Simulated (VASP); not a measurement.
# Fe (Fm-3m) in VASP: notebook

Runs on Fe. Level: PBEsol. Tasks: single point, relaxation of cell and atoms.

Everything below comes from runs of VASP 6.6.1. Logs are shortened: lines on timing, memory, paths and dates and some standing lists are left out, and cuts for length are marked.

## Step 1: The cell of the first run

Symmetry: Fm-3m, No. 225, cubic system. The conventional cell has a = 3.406 Å, b = 3.406 Å, c = 3.406 Å, α = 90.00°, β = 90.00°, γ = 90.00°. Fe (site symmetry m-3m) has 12 Fe at 2.41 Å within 3.2 Å.

## Step 2: Single point, PBEsol, collinear spin, ferromagnetic start

The input, INCAR:

```
PREC = Accurate
ENCUT = 520
EDIFF = 1E-6
ISMEAR = 0
SIGMA = 0.1
LREAL = False
LASPH = True
NELM = 150
ALGO = Normal
ISIF = 2
LWAVE = False
LCHARG = False
ISPIN = 2
MAGMOM = -0.16
LORBIT = 11
LMAXMIX = 4
GGA = PS
NBANDS = 14
```

The input, KPOINTS:

```
regular mesh
0
Gamma
  20 20 20
```

The input, POSCAR:

```
Fe
1.0
    0.0000000000      1.7030779571      1.7030779571
    1.7030779571      0.0000000000      1.7030779571
    1.7030779571      1.7030779571      0.0000000000
Fe
1
Direct
    0.0000000000      0.0000000000      0.0000000000
```

Potentials or basis: VASP PAW PBE potentials, release 64 (Fe).

Run with:

```bash
> cat potpaw_PBE.64/Fe/POTCAR > POTCAR
> mpirun -np 1 vasp_std > vasp.out
```

OUTCAR:

```text
PREC = Accurate
   ENCUT = 520
   EDIFF = 1E-6
   ISMEAR = 0
   LREAL = False
   LASPH = True
   NELM = 150
   ISIF = 2
   ISPIN = 2
   LORBIT = 11
   GGA = PS

 ion  position               nearest neighbor table
   1  0.000  0.000  0.000-

  LATTYP: Found a face centered cubic cell.
 ALAT       =     3.4061559142

  Lattice vectors:

 A1 = (   0.0000000000,   1.7030779571,   1.7030779571)
 A2 = (   1.7030779571,   0.0000000000,   1.7030779571)
 A3 = (   1.7030779571,   1.7030779571,   0.0000000000)

Analysis of symmetry for initial positions (statically):
=====================================================================
 Subroutine PRICEL returns:
 Original cell was already a primitive cell.

 Routine SETGRP: Setting up the symmetry group for a
 face centered cubic supercell.

 Subroutine GETGRP returns: Found 48 space group operations
 (whereof 48 operations were pure point group operations)
 out of a pool of 48 trial point group operations.

The static configuration has the point symmetry O_h .

Analysis of symmetry for dynamics (positions and initial velocities):
=====================================================================
 Subroutine PRICEL returns:
 Original cell was already a primitive cell.

 Routine SETGRP: Setting up the symmetry group for a
 face centered cubic supercell.

 Subroutine GETGRP returns: Found 48 space group operations
 (whereof 48 operations were pure point group operations)
 out of a pool of 48 trial point group operations.

The dynamic configuration has the point symmetry O_h .

Analysis of structural, dynamic, and magnetic symmetry:
=====================================================================
 Subroutine PRICEL returns:
 Original cell was already a primitive cell.

 Routine SETGRP: Setting up the symmetry group for a
 face centered cubic supercell.

 Subroutine GETGRP returns: Found 48 space group operations
 (whereof 48 operations were pure point group operations)
 out of a pool of 48 trial point group operations.

The overall configuration has the point symmetry O_h .

 Subroutine INISYM returns: Found 48 space group operations
 (whereof 48 operations are pure point group operations),
 and found     1 'primitive' translations

----------------------------------------------------------------------------------------

                                     Primitive cell

  volume of cell :       9.8795

  direct lattice vectors                    reciprocal lattice vectors
     0.000000000  1.703077957  1.703077957    -0.293586091  0.293586091  0.293586091
     1.703077957  0.000000000  1.703077957     0.293586091 -0.293586091  0.293586091
     1.703077957  1.703077957  0.000000000     0.293586091  0.293586091 -0.293586091

  length of vectors
     2.408515945  2.408515945  2.408515945     0.508506026  0.508506026  0.508506026

  position of ions in fractional coordinates (direct lattice)
     0.000000000  0.000000000  0.000000000

  ion indices of the primitive-cell ions
   primitive index   ion index
                 1           1

----------------------------------------------------------------------------------------

 KPOINTS: regular mesh

Automatic generation of k-mesh.
 Grid dimensions read from file:
 generate k-points for:   20   20   20

 Generating k-lattice:

  Cartesian coordinates                     Fractional coordinates (reciprocal lattice)
    -0.014679305  0.014679305  0.014679305     0.050000000  0.000000000  0.000000000
     0.014679305 -0.014679305  0.014679305     0.000000000  0.050000000  0.000000000
     0.014679305  0.014679305 -0.014679305     0.000000000  0.000000000  0.050000000

  Length of vectors
     0.025425301  0.025425301  0.025425301

  Shift w.r.t. Gamma in fractional coordinates (k-lattice)
     0.000000000  0.000000000  0.000000000

 Subroutine IBZKPT returns following result:
 ===========================================

 Found    256 irreducible k-points:

 Following reciprocal coordinates:
            Coordinates               Weight
  0.000000  0.000000  0.000000      1.000000
  0.050000  0.000000  0.000000      8.000000
  0.100000  0.000000  0.000000      8.000000
  0.150000  0.000000  0.000000      8.000000
  0.200000  0.000000  0.000000      8.000000
  0.250000  0.000000  0.000000      8.000000
[... 16 lines left out ...]
 -0.400000  0.050000  0.000000     24.000000
 -0.350000  0.050000  0.000000     24.000000
 [... further k-points ...]
   k-points           NKPTS =    256   k-points in BZ     NKDIM =    256   number of bands    NBANDS=     14
   number of dos      NEDOS =    301   number of ions     NIONS =      1
   total plane-waves  NPLWV =   5832
   dimension x,y,z NGX =    18 NGY =   18 NGZ =   18
   dimension x,y,z NGXF=    36 NGYF=   36 NGZF=   36
   ions per type =               1
   NGX,Y,Z   is equivalent  to a cutoff of  12.42, 12.42, 12.42 a.u.
   NGXF,Y,Z  is equivalent  to a cutoff of  24.85, 24.85, 24.85 a.u.
 SYSTEM =  unknown system
   PREC   = accura    normal or accurate (medium, high low for compatibility)
   ISTART =      0    job   : 0-new  1-cont  2-samecut
   ICHARG =      2    charge: 1-file 2-atom 10-const
   ISPIN  =      2    spin polarized calculation?
   LNONCOLLINEAR =      F non collinear calculations
   LSORBIT =      F    spin-orbit coupling
   LASPH  =      T    aspherical Exc in radial PAW
   ENCUT  =  520.0 eV  38.22 Ry    6.18 a.u.   4.48  4.48  4.48*2*pi/ulx,y,z
   NELM   =    150;   NELMIN=  2; NELMDL= -5     # of ELM steps
   EDIFF  = 0.1E-05   stopping-criterion for ELM
   LREAL  =      F    real-space projection
   EDIFFG = 0.1E-04   stopping-criterion for IOM
   NSW    =      0    number of steps for IOM
   IBRION =     -1    ionic relax: 0-MD 1-quasi-New 2-CG
   NFREE  =      0    steps in history (QN), initial steepest desc. (CG)
   ISIF   =      2    stress and relaxation
   ISYM   =      2    0-nonsym 1-usesym 2-fastsym
   POTIM  = 0.5000    time-step for ionic-motion
   TEBEG  =    0.0;   TEEND  =   0.0 temperature during run
   PSTRESS=    0.0 pullay stress
   NELECT =       8.0000    total number of electrons
   NUPDOWN=      -1.0000    fix difference up-down
   EMIN   =  10.00;   EMAX   =-10.00  energy-range for DOS
   EFERMI =   0.00;   METHOD = LEGACY
   ISMEAR =     0;   SIGMA  =   0.10  broadening in eV -4-tet -1-fermi 0-gaus
   EFERMI_NEDOS =   21; number of points for ismear=-14 and -15
   IALGO  =     38    algorithm
   IMIX   =      4    mixing-type and parameters
     AMIX     =   0.40;   BMIX     =  1.00
     AMIX_MAG =   1.60;   BMIX_MAG =  1.00
  volume/ion in A,a.u.               =       9.88        66.67
  Fermi-wavevector in a.u.,A,eV,Ry     =   1.525903  2.883539 31.679538  2.328380
  Thomas-Fermi vector in A             =   2.634010
   LORBIT       =     11    0 simple, 1 ext, 2 COOP (PROOUT), +10 PAW based schemes
   GGA     = PS    functional components
   LHFCALC =     F    Hartree Fock is set to
   AEXX    =    0.0000 exact exchange contribution
   IVDW    =     0    specifies the selected vdW correction
   LEPSILON=     F    determine dielectric tensor
   LRPA    =     F    only Hartree local field effects (RPA)
 spin polarized calculation
 Gauss-broadening in eV      SIGMA  =   0.10
  energy-cutoff  :      520.00
  volume of cell :        9.88
 maximum number of plane-waves:       283
 NGX is ok and might be reduce to    18
   NGX =  9   NGY =  9   NGZ =  9

 number of electron       8.0000003 magnetization       0.0196570

 number of electron       8.0000003 magnetization      -0.0328347

 Free energy of the ion-electron system (eV)
  ---------------------------------------------------
  ext. energy  EPLUGINS =         0.00000000
  ---------------------------------------------------
  free energy    TOTEN  =        -8.85490784 eV

  energy without entropy =       -8.84577611  energy(sigma->0) =       -8.85034197

 E-fermi :   7.0507     XC(G=0): -14.1351

 val. band max:        7.0456043132   @ k =   0.1000   0.1000   0.0000
 cond. band min:       7.0512194110   @ k =   0.4000   0.2000   0.1000
 fundamental gap:      0.0056150979
 Fermi energy:         7.0506796528

 spin component 1

 k-point     1 :       0.0000    0.0000    0.0000
  band No.  band energies     occupation
      1      -2.0381      1.00000
      2       5.3282      1.00000
      3       5.3282      1.00000
      4       5.3282      1.00000
      5       6.9934      0.79094
      6       6.9934      0.79094
      7      30.6507      0.00000
      8      36.3847      0.00000
      9      36.3847      0.00000
     10      36.3847      0.00000
     11      40.1534      0.00000
     12      40.1534      0.00000
     13      40.1534      0.00000
     14      41.6312      0.00000
[... 375 lines left out ...]
 k-point    24 :      -0.3500    0.0500    0.0000
  band No.  band energies     occupation
      1       1.7780      1.00000
      2       5.3394      1.00000
      3       5.4324      1.00000
      4       5.4630      1.00000
      5       7.5854      0.00000
      6       8.0614      0.00000
      7      18.8376      0.00000
      8      29.4633      0.00000
      9      33.3709      0.00000
     10      36.1098      0.00000
     11      37.0509      0.00000
     12      38.9407      0.00000
     13      44.0350      0.00000
     14      50.8479      0.00000

 [... further k-points ...]

 spin component 2

 k-point     1 :       0.0000    0.0000    0.0000
  band No.  band energies     occupation
      1      -2.0432      1.00000
      2       5.3049      1.00000
      3       5.3049      1.00000
      4       5.3049      1.00000
      5       6.9453      0.93197
      6       6.9453      0.93197
      7      30.6531      0.00000
      8      36.3753      0.00000
      9      36.3753      0.00000
     10      36.3753      0.00000
     11      40.1456      0.00000
     12      40.1456      0.00000
     13      40.1456      0.00000
     14      41.6328      0.00000
[... 375 lines left out ...]
 k-point    24 :      -0.3500    0.0500    0.0000
  band No.  band energies     occupation
      1       1.7665      1.00000
      2       5.3060      1.00000
      3       5.3975      1.00000
      4       5.4491      1.00000
      5       7.5493      0.00000
      6       8.0255      0.00000
      7      18.8231      0.00000
      8      29.4611      0.00000
      9      33.3622      0.00000
     10      36.1009      0.00000
     11      37.0387      0.00000
     12      38.9315      0.00000
     13      44.0285      0.00000
     14      50.8318      0.00000

 [... further k-points ...]
[... 5 lines left out ...]
  --------------------------------------------------------------------------------------
  -------------------------------------------------------------------------------------
  Total       -0.0440812     -0.0440812     -0.0440812      0.0000000      0.0000000      0.0000000
  in kB       -7.1487612     -7.1487612     -7.1487612      0.0000000      0.0000000      0.0000000
  external PRESSURE =      -7.1487612 kB  Pullay stress =       0.0000000 kB

 VOLUME and BASIS-vectors are now :
 -----------------------------------------------------------------------------
  energy-cutoff  :      520.00
  volume of cell :        9.88
      direct lattice vectors                 reciprocal lattice vectors
     0.000000000  1.703077957  1.703077957    -0.293586091  0.293586091  0.293586091
     1.703077957  0.000000000  1.703077957     0.293586091 -0.293586091  0.293586091
     1.703077957  1.703077957  0.000000000     0.293586091  0.293586091 -0.293586091

 POSITION                                       TOTAL-FORCE (eV/Angst)
 -----------------------------------------------------------------------------------
      0.00000      0.00000      0.00000         0.000000     -0.000000      0.000000
 -----------------------------------------------------------------------------------
    total drift:                                0.000000      0.000000     -0.000000

  FREE ENERGIE OF THE ION-ELECTRON SYSTEM (eV)
  ---------------------------------------------------
  free  energy   TOTEN  =        -8.8549078382 eV

  energy  without entropy=       -8.8457761057  energy(sigma->0) =       -8.85034197

 total charge

# of ion       s       p       d       tot
------------------------------------------
    1        0.556   0.671   6.368   7.596

 magnetization (x)

# of ion       s       p       d       tot
------------------------------------------
    1        0.000   0.001  -0.035  -0.034
```

It took 83 s on 1 thread of AMD EPYC 7R13 (Zen 3), shared host; peak memory 0.14 GiB.

What came out:

| Quantity | Value |
| --- | --- |
| Free energy | -8.8549 eV |
| Pressure | -0.7 GPa |
| Band gap on the k mesh | zero (filled and empty bands overlap) |
| Net moment | -0.03 μB per cell |
| Site moments | Fe -0.03 μB |
| Valence electrons inside the program's atomic spheres | Fe 7.60 |

Levels at points of the mesh, in eV from the Fermi level:
Spin up:
| k point | band 1 | band 2 | band 3 | band 4 | band 5 | band 6 | band 7 | band 8 | band 9 |
| --- | --- | --- | --- | --- | --- | --- | --- | --- | --- |
| (0.00, 0.00, 0.00) | -9.09 | -1.72 | -1.72 | -1.72 | -0.06 | -0.06 | 23.60 | 29.33 | 29.33 |
| (0.50, 0.00, 0.00) | -5.08 | -1.81 | -1.81 | 0.16 | 1.06 | 1.06 | 8.67 | 22.15 | 27.63 |
| (0.50, 0.50, 0.00) | -5.20 | -4.43 | 1.04 | 1.35 | 1.35 | 3.31 | 12.14 | 16.59 | 16.59 |
Spin down:
```tsv
k point	band 2	band 3	band 4	band 5	band 6	band 7
(0.00, 0.00, 0.00)	-1.75	-1.75	-1.75	-0.11	-0.11	23.60
(0.50, 0.00, 0.00)	-1.85	-1.85	0.15	1.03	1.03	8.66
(0.50, 0.50, 0.00)	-4.45	0.99	1.32	1.32	3.31	12.11
```

Caveat: the PAW data sets were made with another functional, which shifts forces and pressure a little.

## Step 3: Relaxation of cell and atoms, PBEsol, collinear spin, ferromagnetic start

The input, INCAR:

```
SYSTEM = Fe
ALGO = Normal
EDIFF = 1E-7
EDIFFG = -0.01
ENCUT = 600
GGA = PS
IBRION = 2
ISIF = 3
ISMEAR = 0
ISPIN = 2
LASPH = .True.
LCHARG = .False.
LMAXMIX = 4
LORBIT = 11
LREAL = .False.
LWAVE = .False.
MAGMOM = -0.16
NELM = 150
NSW = 80
PREC = Accurate
SIGMA = 0.1
```

The input, KPOINTS:

```
k-points
0
Gamma
  20 20 20
  0 0 0
```

The input, POSCAR:

```
Fe
1.0
    0.0000000000      1.7022226709      1.7022226709
    1.7022226709      0.0000000000      1.7022226709
    1.7022226709      1.7022226709      0.0000000000
Fe
1
Direct
    0.0000000000      0.0000000000      0.0000000000
```

Potentials or basis: VASP PAW PBE potentials, release 64 (Fe).

Run with:

```bash
> cat potpaw_PBE.64/Fe/POTCAR > POTCAR
> mpirun -np 1 vasp_std > vasp.out
```

Run time: 64 s. Hardware: 1 thread of Intel Xeon 6975P-C (Granite Rapids), shared host; peak memory 0.17 GiB.

The run converged. Its results:

| Item | Value |
| --- | --- |
| Free energy | -8.8546 eV |
| Relaxed volume | 9.85 Å³/atom |
| Relaxed cell | a = 2.406 Å, b = 2.406 Å, c = 2.406 Å, α = 60.00°, β = 60.00°, γ = 60.00° |
| Space group after relaxing (to 0.05 Å) | Fm-3m (No. 225) |
| Energy gained by relaxing | 0.0 meV/atom |
| Ionic steps | 3 |
| Pressure after relaxing | 0.0 GPa |
| Band gap on the k mesh | zero (filled and empty bands overlap) |
| Net moment | 0.00 μB per cell |
| Valence electrons inside the program's atomic spheres | Fe 7.60 |

Final structure:
```xyz
1
Lattice="0.0000 1.7016 1.7016 1.7016 0.0000 1.7016 1.7016 1.7016 0.0000" Properties=species:S:1:pos:R:3 pbc="T T T"
Fe    0.0000    0.0000    0.0000
```

Levels at points of the mesh, in eV from the Fermi level:
Spin up:
```tsv
k point	band 2	band 3	band 4	band 5	band 6	band 7
(0.00, 0.00, 0.00)	-1.74	-1.74	-1.74	-0.08	-0.08	23.62
(0.50, 0.00, 0.00)	-1.84	-1.84	0.15	1.05	1.05	8.69
(0.50, 0.50, 0.00)	-4.46	1.02	1.34	1.34	3.32	12.15
```
Spin down:
```tsv
k point	band 1	band 2	band 3	band 4	band 5	band 6	band 7	band 8
(0.00, 0.00, 0.00)	-9.11	-1.74	-1.74	-1.74	-0.08	-0.08	23.62	29.37
(0.50, 0.00, 0.00)	-5.10	-1.84	-1.84	0.15	1.05	1.05	8.69	22.17
(0.50, 0.50, 0.00)	-5.24	-4.46	1.02	1.34	1.34	3.32	12.15	16.61
```

Caveat: the PAW data sets were made with another functional, which shifts forces and pressure a little.
